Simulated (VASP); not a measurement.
# TaC (Fm-3m) in VASP: single point with PBE

Aim: the single point of TaC with PBE.

Everything below comes from runs of VASP 6.6.1. Logs are shortened: lines on timing, memory, paths and dates and some standing lists are left out, and cuts for length are marked.

## 1. The cell of the first run

It takes space group Fm-3m (No. 225, cubic). Conventional cell: a = 4.446 Å, b = 4.446 Å, c = 4.446 Å, α = 90.00°, β = 90.00°, γ = 90.00°. Ta (site symmetry m-3m) has 6 C at 2.22 Å within 2.9 Å. C (site symmetry m-3m) has 6 Ta at 2.22 Å within 2.9 Å.

## 2. Single point, PBE

File POSCAR:

```
TaC
1.0
    3.1437967500      0.0000000000      0.0000000000
    1.5718983750      2.7226078498      0.0000000000
    1.5718983750      0.9075359499      2.5668992975
Ta C
1 1
Direct
    0.0000000000      0.0000000000      0.0000000000
    0.5000000000      0.5000000000      0.5000000000
```

File INCAR.step1:

```
  ALGO = Normal
  EDIFF = 1E-6
  ENCUT = 520
  GGA = PE
  GGA_COMPAT = False
  ISIF = 2
  ISMEAR = 0
  LASPH = True
  LCHARG = True
  LMAXMIX = 4
  LORBIT = 11
  LREAL = False
  LWAVE = False
  NBANDS = 16
  NEDOS = 2001
  NELM = 120
  PREC = Accurate
  SIGMA = 0.05
```

File KPOINTS.step1:

```
k-points
0
Gamma
  10 10 10
```

File INCAR.step2:

```
  ALGO = Normal
  EDIFF = 1E-6
  ENCUT = 520
  GGA = PE
  GGA_COMPAT = False
  ICHARG = 11
  ISIF = 2
  ISMEAR = -5
  LASPH = True
  LCHARG = False
  LMAXMIX = 4
  LORBIT = 11
  LREAL = False
  LWAVE = False
  NEDOS = 2001
  NELM = 120
  PREC = Accurate
  SIGMA = 0.05
```

File KPOINTS.step2:

```
k-points
0
Gamma
  15 15 15
```

Potentials or basis: VASP PAW PBE potentials, release 64 (Ta_sv_GW, C).

On the command line:

```
> cat potpaw_PBE.64/Ta_sv_GW/POTCAR potpaw_PBE.64/C/POTCAR > POTCAR
> cp INCAR.step1 INCAR
> cp KPOINTS.step1 KPOINTS
> mpirun -np 1 vasp_std > vasp.out
> cp INCAR.step2 INCAR
> cp KPOINTS.step2 KPOINTS
> mpirun -np 1 vasp_std > vasp.out
```

OUTCAR:

```text
EDIFF = 1E-6
   ENCUT = 520
   GGA = PE
   ICHARG = 11
   ISIF = 2
   ISMEAR = -5
   LASPH = True
   LORBIT = 11
   LREAL = False
   NELM = 120
   PREC = Accurate

 ion  position               nearest neighbor table
   1  0.000  0.000  0.000-   2 2.22   2 2.22   2 2.22   2 2.22   2 2.22   2 2.22
   2  0.500  0.500  0.500-   1 2.22   1 2.22   1 2.22   1 2.22   1 2.22   1 2.22

  LATTYP: Found a face centered cubic cell.
 ALAT       =     4.4460000012

  Lattice vectors:

 A1 = (   3.1437967500,   0.0000000000,   0.0000000000)
 A2 = (   1.5718983750,   2.7226078498,   0.0000000000)
 A3 = (   1.5718983750,   0.9075359499,   2.5668992975)

Analysis of symmetry for initial positions (statically):
=====================================================================
 Subroutine PRICEL returns:
 Original cell was already a primitive cell.

 Routine SETGRP: Setting up the symmetry group for a
 face centered cubic supercell.

 Subroutine GETGRP returns: Found 48 space group operations
 (whereof 48 operations were pure point group operations)
 out of a pool of 48 trial point group operations.

The static configuration has the point symmetry O_h .

Analysis of symmetry for dynamics (positions and initial velocities):
=====================================================================
 Subroutine PRICEL returns:
 Original cell was already a primitive cell.

 Routine SETGRP: Setting up the symmetry group for a
 face centered cubic supercell.

 Subroutine GETGRP returns: Found 48 space group operations
 (whereof 48 operations were pure point group operations)
 out of a pool of 48 trial point group operations.

The dynamic configuration has the point symmetry O_h .

 Subroutine INISYM returns: Found 48 space group operations
 (whereof 48 operations are pure point group operations),
 and found     1 'primitive' translations

----------------------------------------------------------------------------------------

                                     Primitive cell

  volume of cell :      21.9709

  direct lattice vectors                    reciprocal lattice vectors
     3.143796750  0.000000000  0.000000000     0.318086721 -0.183647454 -0.129858360
     1.571898375  2.722607850  0.000000000     0.000000000  0.367294908 -0.129858360
     1.571898375  0.907535950  2.566899298     0.000000000  0.000000000  0.389575080

  length of vectors
     3.143796750  3.143796750  3.143796750     0.389575080  0.389575080  0.389575080

  position of ions in fractional coordinates (direct lattice)
     0.000000000  0.000000000  0.000000000
     0.500000000  0.500000000  0.500000000

  ion indices of the primitive-cell ions
   primitive index   ion index
                 1           1
                 2           2

----------------------------------------------------------------------------------------

 KPOINTS: k-points

Automatic generation of k-mesh.
 Grid dimensions read from file:
 generate k-points for:   15   15   15

 Generating k-lattice:

  Cartesian coordinates                     Fractional coordinates (reciprocal lattice)
     0.021205781 -0.012243164 -0.008657224     0.066666667  0.000000000 -0.000000000
     0.000000000  0.024486327 -0.008657224     0.000000000  0.066666667  0.000000000
     0.000000000  0.000000000  0.025971672     0.000000000  0.000000000  0.066666667

  Length of vectors
     0.025971672  0.025971672  0.025971672

  Shift w.r.t. Gamma in fractional coordinates (k-lattice)
     0.000000000  0.000000000  0.000000000

 TETIRR: Found    484 inequivalent tetrahedra from    20250

 Subroutine IBZKPT returns following result:
 ===========================================

 Found    120 irreducible k-points:

 Following reciprocal coordinates:
            Coordinates               Weight
  0.000000  0.000000  0.000000      1.000000
  0.066667 -0.000000  0.000000      8.000000
  0.133333 -0.000000  0.000000      8.000000
  0.200000 -0.000000  0.000000      8.000000
  0.266667 -0.000000  0.000000      8.000000
  0.333333  0.000000  0.000000      8.000000
[... 16 lines left out ...]
  0.133333  0.133333 -0.000000      6.000000
  0.200000  0.133333  0.000000     24.000000
 [... further k-points ...]
   k-points           NKPTS =    120   k-points in BZ     NKDIM =    120   number of bands    NBANDS=     12
   number of dos      NEDOS =   2001   number of ions     NIONS =      2
   total plane-waves  NPLWV =  13824
   dimension x,y,z NGX =    24 NGY =   24 NGZ =   24
   dimension x,y,z NGXF=    48 NGYF=   48 NGZF=   48
   ions per type =               1   1
   NGX,Y,Z   is equivalent  to a cutoff of  12.69, 12.69, 12.69 a.u.
   NGXF,Y,Z  is equivalent  to a cutoff of  25.38, 25.38, 25.38 a.u.
 SYSTEM =  unknown system
   PREC   = accura    normal or accurate (medium, high low for compatibility)
   ISTART =      0    job   : 0-new  1-cont  2-samecut
   ICHARG =     11    charge: 1-file 2-atom 10-const
   ISPIN  =      1    spin polarized calculation?
   LNONCOLLINEAR =      F non collinear calculations
   LSORBIT =      F    spin-orbit coupling
   LASPH  =      T    aspherical Exc in radial PAW
   ENCUT  =  520.0 eV  38.22 Ry    6.18 a.u.   5.85  5.85  5.85*2*pi/ulx,y,z
   NELM   =    120;   NELMIN=  2; NELMDL=  0     # of ELM steps
   EDIFF  = 0.1E-05   stopping-criterion for ELM
   LREAL  =      F    real-space projection
   EDIFFG = 0.1E-04   stopping-criterion for IOM
   NSW    =      0    number of steps for IOM
   IBRION =     -1    ionic relax: 0-MD 1-quasi-New 2-CG
   NFREE  =      0    steps in history (QN), initial steepest desc. (CG)
   ISIF   =      2    stress and relaxation
   ISYM   =      2    0-nonsym 1-usesym 2-fastsym
   POTIM  = 0.5000    time-step for ionic-motion
   TEBEG  =    0.0;   TEEND  =   0.0 temperature during run
   PSTRESS=    0.0 pullay stress
   NELECT =      17.0000    total number of electrons
   NUPDOWN=      -1.0000    fix difference up-down
   EMIN   =  10.00;   EMAX   =-10.00  energy-range for DOS
   EFERMI =   0.00;   METHOD = LEGACY
   ISMEAR =    -5;   SIGMA  =   0.05  broadening in eV -4-tet -1-fermi 0-gaus
   EFERMI_NEDOS =   21; number of points for ismear=-14 and -15
   IALGO  =     38    algorithm
   IMIX   =      4    mixing-type and parameters
     AMIX     =   0.40;   BMIX     =  1.00
     AMIX_MAG =   1.60;   BMIX_MAG =  1.00
  volume/ion in A,a.u.               =      10.99        74.13
  Fermi-wavevector in a.u.,A,eV,Ry     =   1.502940  2.840145 30.733234  2.258829
  Thomas-Fermi vector in A             =   2.614115
   LORBIT       =     11    0 simple, 1 ext, 2 COOP (PROOUT), +10 PAW based schemes
   GGA     = PE    functional components
   LHFCALC =     F    Hartree Fock is set to
   AEXX    =    0.0000 exact exchange contribution
   IVDW    =     0    specifies the selected vdW correction
   LEPSILON=     F    determine dielectric tensor
   LRPA    =     F    only Hartree local field effects (RPA)
 non-spin polarized calculation
 Fermi weights with tetrahedron method with Bloechl corrections
  energy-cutoff  :      520.00
  volume of cell :       21.97
 maximum number of plane-waves:       609

 number of electron      16.9999998 magnetization

 Free energy of the ion-electron system (eV)
  ---------------------------------------------------
  ext. energy  EPLUGINS =         0.00000000
  ---------------------------------------------------
  free energy    TOTEN  =       -24.70965506 eV

  energy without entropy =      -24.70965506  energy(sigma->0) =      -24.70965506

 E-fermi :  12.6092     XC(G=0): -13.5661

 val. band max:       12.7288259194   @ k =   0.0667   0.0667   0.0000
 cond. band min:      12.4828083474   @ k =   0.0667  -0.0000   0.0000
 fundamental gap:     -0.2460175720
 Fermi energy:        12.6091837720

 k-point     1 :       0.0000    0.0000    0.0000
  band No.  band energies     occupation
      1     -56.2527      2.00000
      2     -22.4554      2.00000
      3     -22.4554      2.00000
      4     -22.4554      2.00000
      5      -2.2743      2.00000
      6      11.2384      2.00000
      7      11.2384      2.00000
      8      11.2384      2.00000
      9      12.0785      2.00000
     10      12.0785      1.99826
     11      12.0785      2.30233
     12      13.2480      0.00000

 k-point     2 :       0.0667   -0.0000    0.0000
  band No.  band energies     occupation
      1     -56.2505      2.00000
      2     -22.4885      2.00000
      3     -22.4585      2.00000
      4     -22.4585      2.00000
      5      -2.1479      2.00000
      6      10.5671      2.00000
      7      10.9276      2.00000
      8      10.9276      2.00000
      9      11.7234      2.00000
     10      11.7234      2.16146
     11      12.4828      0.98464
     12      14.1648      0.00000

 k-point     3 :       0.1333   -0.0000    0.0000
  band No.  band energies     occupation
      1     -56.2447      2.00000
      2     -22.5823      2.00000
      3     -22.4678      2.00000
      4     -22.4678      2.00000
      5      -1.7799      2.00000
      6       9.4445      2.00000
      7       9.9750      2.00000
      8       9.9750      2.00000
      9      11.9582      2.00000
     10      11.9582      2.57877
     11      12.9227     -0.00033
     12      15.6209      0.00000
[... 286 lines left out ...]
 k-point    23 :       0.1333    0.1333   -0.0000
  band No.  band energies     occupation
      1     -56.2421      2.00000
      2     -22.5733      2.00000
      3     -22.4975      2.00000
      4     -22.4975      2.00000
      5      -1.6423      2.00000
      6       8.6636      2.00000
      7      10.3732      2.00000
      8      10.3732      2.00000
      9      10.4937      2.00000
     10      13.5275      0.00000
     11      13.8215      0.00000
     12      13.8215      0.00000

 k-point    24 :       0.2000    0.1333    0.0000
  band No.  band energies     occupation
      1     -56.2357      2.00000
      2     -22.6611      2.00000
      3     -22.5184      2.00000
      4     -22.5106      2.00000
      5      -1.2523      2.00000
      6       7.8335      2.00000
      7       9.5507      2.00000
      8       9.9955      2.00000
      9      10.8410      2.00000
     10      13.4874      0.00000
     11      14.3017      0.00000
     12      14.9991      0.00000

 [... further k-points ...]

------------------------ aborting loop because EDIFF is reached ----------------------------------------

  FORCE on cell =-STRESS in cart. coord.  units (eV):
  Direction    XX          YY          ZZ          XY          YZ          ZX
  --------------------------------------------------------------------------------------
  -------------------------------------------------------------------------------------
  Total        0.8595666      0.8595666      0.8595666     -0.0000000     -0.0000000      0.0000000
  in kB       62.6818381     62.6818381     62.6818381     -0.0000000     -0.0000000      0.0000000
  external PRESSURE =      62.6818381 kB  Pullay stress =       0.0000000 kB

 VOLUME and BASIS-vectors are now :
 -----------------------------------------------------------------------------
  energy-cutoff  :      520.00
  volume of cell :       21.97
      direct lattice vectors                 reciprocal lattice vectors
     3.143796750  0.000000000  0.000000000     0.318086721 -0.183647454 -0.129858360
     1.571898375  2.722607850  0.000000000     0.000000000  0.367294908 -0.129858360
     1.571898375  0.907535950  2.566899298     0.000000000  0.000000000  0.389575080

 POSITION                                       TOTAL-FORCE (eV/Angst)
 -----------------------------------------------------------------------------------
      0.00000      0.00000      0.00000         0.000000     -0.000000      0.000000
      3.14380      1.81507      1.28345        -0.000000      0.000000      0.000000
 -----------------------------------------------------------------------------------
    total drift:                               -0.000000      0.000000      0.000000

  FREE ENERGIE OF THE ION-ELECTRON SYSTEM (eV)
  ---------------------------------------------------
  free  energy   TOTEN  =       -24.7096550601 eV

  energy  without entropy=      -24.7096550601  energy(sigma->0) =      -24.70965506

 total charge

# of ion       s       p       d       f       tot
--------------------------------------------------
    1        3.190   6.069   2.345   0.101  11.705
    2        0.867   1.591   0.000   0.000   2.458
--------------------------------------------------
tot          4.057   7.661   2.345   0.101  14.163
```

Wall time 28 s (1 thread of AMD EPYC 7R13 (Zen 3), shared host); peak memory 0.14 GiB.

What came out:

* Valence electrons inside the program's atomic spheres: Ta 11.71; C 2.46

Caveat: spin-orbit coupling is left out, which moves the levels of the heavy elements; an odd number of electrons without spin polarisation forces a metal; a magnetic or distorted state may lie lower.
